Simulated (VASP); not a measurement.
# SnO2 (Pbcn) in VASP: a series of runs

SnO2 is run at these levels: PBE; tasks: relaxation of cell and atoms.

Program: VASP 6.6.1. These are calculated values, not measurements. Logs are shortened: lines on timing, memory, paths and dates and some standing lists are left out, and cuts for length are marked.

## Step 1: The cell of the first run

The structure is orthorhombic, space group Pbcn (No. 60). The conventional cell has a = 4.641 Å, b = 5.620 Å, c = 5.140 Å, α = 90.00°, β = 90.00°, γ = 90.00°. Within 2.6 Å of Sn (site symmetry 2) lie 6 O at 2.00 to 2.07 Å. O (site symmetry 1) has 3 Sn at 2.00 to 2.07 Å and 1 O at 2.58 Å within 2.6 Å.

## Step 2: Relaxation of cell and atoms, PBE, target pressure 20 GPa, at which the enthalpy is minimised

Contents of INCAR:

```
SYSTEM = SnO2
PREC = Accurate
ENCUT = 600
EDIFF = 1E-7
ISMEAR = 0
SIGMA = 0.02
LREAL = .FALSE.
LASPH = .TRUE.
NELM = 120
ALGO = Normal
ISIF = 3
LWAVE = .FALSE.
LCHARG = .FALSE.
GGA = PE
IBRION = 2
NSW = 70
EDIFFG = -0.008
PSTRESS = 200.0
GGA_COMPAT = .FALSE.
NELMIN = 4
KPAR = 4
```

Contents of KPOINTS:

```
regular mesh
0
G
  6 6 6
  0 0 0
```

Contents of POSCAR:

```
SnO2
1.0
    4.6408720657      0.0000000000      0.0000000000
    0.0000000000      5.6204104854      0.0000000000
    0.0000000000      0.0000000000      5.1403279912
Sn O
4 8
Direct
    0.5000000000      0.6687598897      0.7500000000
    0.0000000000      0.8312401103      0.2500000000
    0.5000000000      0.3312401103      0.2500000000
    0.0000000000      0.1687598897      0.7500000000
    0.7337866694      0.6022841096      0.0760182399
    0.2337866694      0.8977158904      0.9239817601
    0.7662133306      0.8977158904      0.5760182399
    0.2662133306      0.6022841096      0.4239817601
    0.7337866694      0.3977158904      0.5760182399
    0.2337866694      0.1022841096      0.4239817601
    0.7662133306      0.1022841096      0.0760182399
    0.2662133306      0.3977158904      0.9239817601
```

Potentials or basis: VASP PAW PBE potentials, release 64 (Sn_d, O).

Started as:

```
> cat potpaw_PBE.64/Sn_d/POTCAR potpaw_PBE.64/O/POTCAR > POTCAR
> mpirun -np 4 vasp_std > vasp.out
```

OUTCAR:

```text
SYSTEM = SnO2
   PREC = Accurate
   ENCUT = 600
   EDIFF = 1E-7
   ISMEAR = 0
   LREAL = .FALSE.
   LASPH = .TRUE.
   NELM = 120
   ISIF = 3
   GGA = PE
   IBRION = 2
   NSW = 70
   EDIFFG = -0.008
   PSTRESS = 200.0
   NELMIN = 4

 ion  position               nearest neighbor table
   1  0.500  0.669  0.750-   6 2.00   7 2.00   5 2.03   8 2.03   9 2.07  12 2.07   3 3.19   3 3.19
                             2 3.58   2 3.58   2 3.58   2 3.58   4 3.64   4 3.64   4 3.64   4 3.64
   2  0.000  0.831  0.250-   5 2.00   8 2.00   7 2.03   6 2.03  10 2.07  11 2.07   4 3.19   4 3.19
                             1 3.58   1 3.58   1 3.58   1 3.58   3 3.64   3 3.64   3 3.64   3 3.64
   3  0.500  0.331  0.250-  10 2.00  11 2.00   9 2.03  12 2.03   5 2.07   8 2.07   1 3.19   1 3.19
                             4 3.58   4 3.58   4 3.58   4 3.58   2 3.64   2 3.64   2 3.64   2 3.64
   4  0.000  0.169  0.750-   9 2.00  12 2.00  11 2.03  10 2.03   6 2.07   7 2.07   2 3.19   2 3.19
                             3 3.58   3 3.58   3 3.58   3 3.58   1 3.64   1 3.64   1 3.64   1 3.64
   5  0.734  0.602  0.076-   2 2.00   1 2.03   3 2.07
   6  0.234  0.898  0.924-   1 2.00   2 2.03   4 2.07
   7  0.766  0.898  0.576-   1 2.00   2 2.03   4 2.07
   8  0.266  0.602  0.424-   2 2.00   1 2.03   3 2.07
   9  0.734  0.398  0.576-   4 2.00   3 2.03   1 2.07
  10  0.234  0.102  0.424-   3 2.00   4 2.03   2 2.07
  11  0.766  0.102  0.076-   3 2.00   4 2.03   2 2.07
  12  0.266  0.398  0.924-   4 2.00   3 2.03   1 2.07

  LATTYP: Found a simple orthorhombic cell.
 ALAT       =     4.6408720657
 B/A-ratio  =     1.1076211364
 C/A-ratio  =     1.2110677489

  Lattice vectors:

 A1 = (  -4.6408720657,   0.0000000000,   0.0000000000)
 A2 = (   0.0000000000,   0.0000000000,   5.1403279912)
 A3 = (   0.0000000000,   5.6204104854,   0.0000000000)

Analysis of symmetry for initial positions (statically):
=====================================================================
 Subroutine PRICEL returns:
 Original cell was already a primitive cell.

 Routine SETGRP: Setting up the symmetry group for a
 simple orthorhombic supercell.

 Subroutine GETGRP returns: Found  8 space group operations
 (whereof  2 operations were pure point group operations)
 out of a pool of  8 trial point group operations.

The static configuration has the point symmetry S_2 .
 The point group associated with its full space group is D_2h.

Analysis of symmetry for dynamics (positions and initial velocities):
=====================================================================
 Subroutine PRICEL returns:
 Original cell was already a primitive cell.

 Routine SETGRP: Setting up the symmetry group for a
 simple orthorhombic supercell.

[... 147 lines left out ...]
  Fermi-wavevector in a.u.,A,eV,Ry     =   1.504180  2.842488 30.783960  2.262557
  Thomas-Fermi vector in A             =   2.615193
   LORBIT       =      0    0 simple, 1 ext, 2 COOP (PROOUT), +10 PAW based schemes
   GGA     = PE    functional components
   LHFCALC =     F    Hartree Fock is set to
   AEXX    =    0.0000 exact exchange contribution
   IVDW    =     0    specifies the selected vdW correction
   LEPSILON=     F    determine dielectric tensor
   LRPA    =     F    only Hartree local field effects (RPA)
 conjugate gradient relaxation of ions
 non-spin polarized calculation
 Gauss-broadening in eV      SIGMA  =   0.02
  energy-cutoff  :      600.00
  volume of cell :      134.08
 maximum number of plane-waves:      4502
 NGX is ok and might be reduce to    40

--------------------------------------- Ionic step        1  -------------------------------------------

 number of electron     103.9999990 magnetization

 Free energy of the ion-electron system (eV)
  ---------------------------------------------------
  ext. energy  EPLUGINS =         0.00000000
  ---------------------------------------------------
  free energy    TOTEN  =       -73.51075484 eV

  energy without entropy =      -73.51075484  energy(sigma->0) =      -73.51075484

------------------------ aborting loop because EDIFF is reached ----------------------------------------

  FORCE on cell =-STRESS in cart. coord.  units (eV):
  Direction    XX          YY          ZZ          XY          YZ          ZX
  --------------------------------------------------------------------------------------
  -------------------------------------------------------------------------------------
  Total       18.3504954     18.3637629     19.3053695      0.0000000      0.0000000     -0.0000000
  in kB      219.2804492    219.4389908    230.6907799      0.0000000      0.0000000     -0.0000000
  external PRESSURE =      23.1367400 kB  Pullay stress =     200.0000000 kB
[... 127 lines left out ...]
  energy  without entropy=      -73.6755961026  energy(sigma->0) =      -73.67559610

  enthalpy is  TOTEN    =       -56.7860332835 eV   P V=       16.8895628190

[... ionic steps 4 to 16 ...]

--------------------------------------- Ionic step       17  -------------------------------------------

 number of electron     103.9999981 magnetization

------------------------ aborting loop because EDIFF is reached ----------------------------------------
[... 91 lines left out ...]
--------------------------------------- Ionic step       19  -------------------------------------------

 number of electron     103.9999981 magnetization

 Free energy of the ion-electron system (eV)
  ---------------------------------------------------
  ext. energy  EPLUGINS =         0.00000000
  ---------------------------------------------------
  free energy    TOTEN  =       -73.59241373 eV

  energy without entropy =      -73.59241373  energy(sigma->0) =      -73.59241373

 E-fermi :   6.7721     XC(G=0): -11.6517

 val. band max:        6.6445640412   @ k =   0.0000   0.0000   0.0000
 cond. band min:       8.5723572336   @ k =   0.0000   0.0000   0.0000
 fundamental gap:      1.9277931924
 Fermi energy:         6.7721205710

 k-point     1 :       0.0000    0.0000    0.0000
  band No.  band energies     occupation
      1     -14.0857      2.00000
      2     -13.9769      2.00000
      3     -13.8835      2.00000
      4     -13.5075      2.00000
      5     -13.2977      2.00000
      6     -13.1422      2.00000
[... 1549 lines left out ...]
     61      17.1349      0.00000
     62      17.1349      0.00000

 [... further k-points ...]

------------------------ aborting loop because EDIFF is reached ----------------------------------------

  FORCE on cell =-STRESS in cart. coord.  units (eV):
  Direction    XX          YY          ZZ          XY          YZ          ZX
  --------------------------------------------------------------------------------------
  -------------------------------------------------------------------------------------
  Total       16.7979971     16.8142357     16.7416297      0.0000000      0.0000000      0.0000000
  in kB      200.1195035    200.3129578    199.4479815      0.0000000      0.0000000      0.0000000
  external PRESSURE =      -0.0398524 kB  Pullay stress =     200.0000000 kB
[... 31 lines left out ...]
  energy  without entropy=      -73.5924137262  energy(sigma->0) =      -73.59241373

  enthalpy is  TOTEN    =       -56.8044476796 eV   P V=       16.7879660466

 reached required accuracy - stopping structural energy minimisation
```

OSZICAR:

```text
N       E                     dE             d eps       ncg     rms          rms(c)
DAV:   1     0.175297672096E+04    0.17530E+04   -0.53168E+04  9074   0.299E+03
DAV:   2     0.315094145592E+03   -0.14379E+04   -0.13770E+04  8136   0.885E+02
DAV:   3    -0.534126342512E+02   -0.36851E+03   -0.35933E+03  8706   0.311E+02
[... 184 lines left out ...]
DAV:   2    -0.735924280343E+02   -0.22265E-04   -0.48897E-04 10464   0.147E-01    0.247E-02
DAV:   3    -0.735924153151E+02    0.12719E-04   -0.16590E-05 11730   0.342E-02    0.979E-03
DAV:   4    -0.735924138401E+02    0.14750E-05   -0.81041E-06 10960   0.182E-02    0.198E-03
DAV:   5    -0.735924137334E+02    0.10667E-06   -0.15489E-06  8690   0.908E-03    0.932E-04
DAV:   6    -0.735924137262E+02    0.72887E-08   -0.47770E-08  4892   0.180E-03
  19 F= -.56804448E+02 E0= -.56804448E+02  d E =-.381257E-04
```

Run time: 18 min. Hardware: 4 MPI ranks of Intel Xeon 6975P-C (Granite Rapids), shared host; peak memory 0.61 GiB.

What came out:

```
Free energy                                                : -73.5924 eV
Relaxed volume                                             : 11.21 Å³/atom
Relaxed cell                                               : a = 4.675 Å, b = 5.593 Å, c = 5.144 Å, α = 90.00°, β = 90.00°, γ = 90.00°
Space group after relaxing (to 0.1 Å)                      : Pbcn (No. 60)
Energy change on relaxing (the run minimises the enthalpy) : -6.8 meV/atom
Ionic steps                                                : 19
Pressure after relaxing                                    : 20.0 GPa
Largest force after relaxing                               : 0.004 eV/Å
Band gap on the k mesh                                     : 1.93 eV
```

Forces on the atoms (eV/Å):
```
Sn   0.000  0.002  0.000
Sn   0.000 -0.002  0.000
Sn   0.000 -0.002  0.000
Sn   0.000  0.002  0.000
O    0.004 -0.001  0.002
O    0.004  0.001 -0.002
O   -0.004  0.001  0.002
O   -0.004 -0.001 -0.002
O    0.004  0.001  0.002
O    0.004 -0.001 -0.002
O   -0.004 -0.001  0.002
O   -0.004  0.001 -0.002
```

Step by step:
```csv
step,energy change (eV),largest force (eV/Å),pressure (GPa),volume (Å³)
1,0.0000,0.1771,22.31,134.08
2,-0.3766,0.1697,15.63,137.23
3,-0.1648,0.1142,19.60,135.30
4,-0.1473,0.0953,19.76,135.12
5,-0.0900,0.0915,20.21,134.61
6,-0.1027,0.0682,19.92,134.69
7,-0.1052,0.0886,19.84,134.71
8,-0.0890,0.0308,20.03,134.57
9,-0.0830,0.0295,20.09,134.52
10,-0.0927,0.0291,19.92,134.59
11,-0.1155,0.0277,19.49,134.77
12,-0.1105,0.0277,19.59,134.72
13,-0.0940,0.0235,19.85,134.59
14,-0.0766,0.0303,20.12,134.45
15,-0.0796,0.0293,20.07,134.47
16,-0.0800,0.0205,20.05,134.47
17,-0.0810,0.0103,20.01,134.48
18,-0.0811,0.0106,20.00,134.48
19,-0.0817,0.0043,20.00,134.49
```

Final structure:
```cif
data_structure
_symmetry_space_group_name_H-M 'P 1'
_symmetry_Int_Tables_number 1
_cell_length_a 4.6747
_cell_length_b 5.5931
_cell_length_c 5.1436
_cell_angle_alpha 90.000
_cell_angle_beta 90.000
_cell_angle_gamma 90.000
_cell_volume 134.49
loop_
_atom_site_label
_atom_site_type_symbol
_atom_site_fract_x
_atom_site_fract_y
_atom_site_fract_z
_atom_site_occupancy
Sn1 Sn 0.50000 0.67393 0.75000 1
Sn2 Sn 0.00000 0.82607 0.25000 1
Sn3 Sn 0.50000 0.32607 0.25000 1
Sn4 Sn 0.00000 0.17393 0.75000 1
O1 O 0.73693 0.59646 0.07282 1
O2 O 0.23693 0.90354 0.92718 1
O3 O 0.76307 0.90354 0.57282 1
O4 O 0.26307 0.59646 0.42718 1
O5 O 0.73693 0.40354 0.57282 1
O6 O 0.23693 0.09646 0.42718 1
O7 O 0.76307 0.09646 0.07282 1
O8 O 0.26307 0.40354 0.92718 1
```

Levels at points of the mesh, in eV from the valence-band top:
```
           k point  band 49  band 50  band 51  band 52  band 53  band 54  band 55  band 56
(0.00, 0.00, 0.00)    -0.53    -0.27    -0.15     0.00     1.93     6.67     6.69     7.16
(0.50, 0.00, 0.00)    -0.35    -0.35    -0.09    -0.09     4.98     4.98     5.80     5.80
(0.00, 0.50, 0.00)    -0.94    -0.94    -0.10    -0.10     4.63     4.63     7.27     7.27
(0.50, 0.50, 0.00)    -0.63    -0.63    -0.32    -0.32     5.55     5.55     6.54     6.54
(0.00, 0.00, 0.50)    -0.30    -0.30    -0.18    -0.18     4.92     4.92     6.63     6.63
(0.50, 0.00, 0.50)    -0.27    -0.27    -0.27    -0.27     5.43     5.43     5.43     5.43
(0.00, 0.50, 0.50)    -0.37    -0.37    -0.37    -0.37     6.06     6.06     6.06     6.06
(0.50, 0.50, 0.50)    -0.46    -0.46    -0.46    -0.46     5.92     5.92     5.92     5.92
```

Caveat: the cell is relaxed towards a set pressure, so the run minimises the enthalpy, not the energy; spin-orbit coupling is left out, which moves the levels of the heavy elements.

## Step 3: Relaxation of cell and atoms, PBE, target pressure 2 GPa, at which the enthalpy is minimised

This run uses another cell than the first one, of 12.10 Å³/atom.

INCAR, as its differences from that of step 2:

```diff
@@ -17,3 +17,3 @@
 EDIFFG = -0.008
-PSTRESS = 200.0
+PSTRESS = 20.0
 GGA_COMPAT = .FALSE.
```

Contents of KPOINTS:

```
Automatic mesh
0
G
  6 6 6
  0 0 0
```

Contents of POSCAR:

```
SnO2
1.0
    4.7588654451      0.0000000000      0.0000000000
    0.0000000000      5.7872363242      0.0000000000
    0.0000000000      0.0000000000      5.2719258665
Sn O
4 8
Direct
    0.5000000000      0.6651682937      0.7500000000
    0.0000000000      0.8348317063      0.2500000000
    0.5000000000      0.3348317063      0.2500000000
    0.0000000000      0.1651682937      0.7500000000
    0.7301375846      0.6070668392      0.0781721762
    0.2301375846      0.8929331608      0.9218278238
    0.7698624154      0.8929331608      0.5781721762
    0.2698624154      0.6070668392      0.4218278238
    0.7301375846      0.3929331608      0.5781721762
    0.2301375846      0.1070668392      0.4218278238
    0.7698624154      0.1070668392      0.0781721762
    0.2698624154      0.3929331608      0.9218278238
```

Potentials or basis: VASP PAW PBE potentials, release 64 (Sn_d, O).

Started as:

```
> cat potpaw_PBE.64/Sn_d/POTCAR potpaw_PBE.64/O/POTCAR > POTCAR
> mpirun -np 4 vasp_std > vasp.out
```

It took 9.4 min on 4 MPI ranks of Intel Xeon 6975P-C (Granite Rapids), shared host; peak memory 0.61 GiB.

Results (log left out):

```yaml
Free_energy: -74.4076 eV
Relaxed_volume: 12.22 Å³/atom
Relaxed_cell: a = 4.771 Å, b = 5.804 Å, c = 5.294 Å, α = 90.00°, β = 90.00°, γ = 90.00°
Space_group_after_relaxing_to_0.1_Å: Pbcn (No. 60)
Energy_change_on_relaxing_the_run_minimises_the_enthalpy: -2.4 meV/atom
Ionic_steps: 9
Pressure_after_relaxing: 2.0 GPa
Largest_force_after_relaxing: 0.007 eV/Å
Band_gap_on_the_k_mesh: 1.08 eV (least direct gap 1.09 eV)
```

Forces in eV/Å, atoms in the order of the input:
```
Sn   0.000 -0.001  0.000
Sn   0.000  0.001  0.000
Sn   0.000  0.001  0.000
Sn   0.000 -0.001  0.000
O   -0.004 -0.002 -0.006
O   -0.004  0.002  0.006
O    0.004  0.002 -0.006
O    0.004 -0.002  0.006
O   -0.004  0.002 -0.006
O   -0.004 -0.002  0.006
O    0.004 -0.002 -0.006
O    0.004  0.002  0.006
```

Stress tensor (GPa, compression positive):
```
2.08 0.00 0.00
0.00 2.02 0.00
0.00 0.00 1.96
```

The path:
```tsv
step	energy change (eV)	largest force (eV/Å)	pressure (GPa)	volume (Å³)
1	0.0000	0.0708	4.13	145.19
2	-0.0381	0.0743	-0.44	148.60
3	-0.0301	0.0272	1.98	146.73
4	-0.0297	0.0274	2.02	146.70
5	-0.0298	0.0199	2.01	146.69
6	-0.0298	0.0287	2.00	146.68
7	-0.0299	0.0181	1.98	146.67
8	-0.0299	0.0095	1.93	146.66
9	-0.0290	0.0074	2.02	146.59
```

Final structure:
```yaml
crystal:
  lattice:
    - [4.77096, 0.00000, 0.00000]
    - [0.00000, 5.80422, 0.00000]
    - [0.00000, 0.00000, 5.29367]
  atoms:
    - { symbol: Sn, position: [0.50000, 0.66581, 0.75000] }
    - { symbol: Sn, position: [0.00000, 0.83419, 0.25000] }
    - { symbol: Sn, position: [0.50000, 0.33419, 0.25000] }
    - { symbol: Sn, position: [0.00000, 0.16581, 0.75000] }
    - { symbol: O, position: [0.73108, 0.60609, 0.07791] }
    - { symbol: O, position: [0.23108, 0.89391, 0.92209] }
    - { symbol: O, position: [0.76892, 0.89391, 0.57791] }
    - { symbol: O, position: [0.26892, 0.60609, 0.42209] }
    - { symbol: O, position: [0.73108, 0.39391, 0.57791] }
    - { symbol: O, position: [0.23108, 0.10609, 0.42209] }
    - { symbol: O, position: [0.76892, 0.10609, 0.07791] }
    - { symbol: O, position: [0.26892, 0.39391, 0.92209] }
```

Levels at points of the mesh, in eV from the valence-band top:
| k point | band 48 | band 49 | band 50 | band 51 | band 52 | band 53 | band 54 | band 55 | band 56 | band 57 |
| --- | --- | --- | --- | --- | --- | --- | --- | --- | --- | --- |
| (0.00, 0.00, 0.00) | -0.60 | -0.56 | -0.16 | -0.10 | -0.01 | 1.08 | 5.87 | 5.94 | 6.65 | 6.72 |
| (0.50, 0.00, 0.00) | -0.84 | -0.25 | -0.25 | -0.04 | -0.04 | 4.26 | 4.26 | 5.01 | 5.01 | 8.21 |
| (0.00, 0.50, 0.00) | -1.01 | -0.86 | -0.86 | -0.07 | -0.07 | 3.80 | 3.80 | 6.57 | 6.57 | 8.55 |
| (0.50, 0.50, 0.00) | -0.64 | -0.57 | -0.57 | -0.17 | -0.17 | 4.69 | 4.69 | 5.78 | 5.78 | 8.46 |
| (0.00, 0.00, 0.50) | -0.72 | -0.22 | -0.22 | -0.17 | -0.17 | 4.16 | 4.16 | 5.93 | 5.93 | 7.59 |
| (0.50, 0.00, 0.50) | -0.84 | -0.21 | -0.21 | -0.21 | -0.21 | 4.71 | 4.71 | 4.71 | 4.71 | 8.09 |
| (0.00, 0.50, 0.50) | -1.11 | -0.29 | -0.29 | -0.29 | -0.29 | 5.24 | 5.24 | 5.24 | 5.24 | 8.59 |
| (0.50, 0.50, 0.50) | -1.04 | -0.33 | -0.33 | -0.33 | -0.33 | 5.14 | 5.14 | 5.14 | 5.14 | 8.46 |

Caveat: the cell is relaxed towards a set pressure, so the run minimises the enthalpy, not the energy; spin-orbit coupling is left out, which moves the levels of the heavy elements.
